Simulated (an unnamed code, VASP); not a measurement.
AgO: VASP beside the unnamed code

```
CELL_PARAMETERS angstrom
2.47467 2.47467 0.00000
-2.47467 2.47467 0.00000
0.05250 0.05250 4.94934
ATOMIC_POSITIONS crystal
Ag 0.00449 0.00000 0.99988
Ag 0.50449 0.50000 0.49988
O 0.49551 0.00000 0.25012
O 0.99551 0.50000 0.75012
```

Change from the starting cell: shear of c along a, cell held, atoms relaxed: +1.5 %.

Alike in both runs: functional PBEsol; k mesh 12 × 12 × 8; occupations gaussian, width 0.1 eV; no spin polarisation.

The unnamed code relaxed the structure, and its values are those at the end. VASP's run is a single point on that final structure, the one shown.

```csv
,VASP,unnamed code
version,VASP 6.6.1,unnamed code
potentials or method,"VASP PAW PBE potentials, release 64 (Ag, O), cutoff 520 eV","scalar-relativistic, plane waves, PAW"
valence electrons in the cell,34,50
```

```tsv
	VASP	unnamed code	unnamed code less VASP
gap on the k mesh at the Fermi level (eV)	none	none	-
pressure (GPa)	-0.2	0.0	+0.17
```

VASP's potentials were made for PBE, not for PBEsol. A gap of «none» marks a metal or a gap that the smearing closes. VASP's potentials hold 34 valence electrons a cell and the unnamed code's 50, so a difference there can come from the potentials and not from the codes. The unnamed code's warnings: stress scf threshold loose.
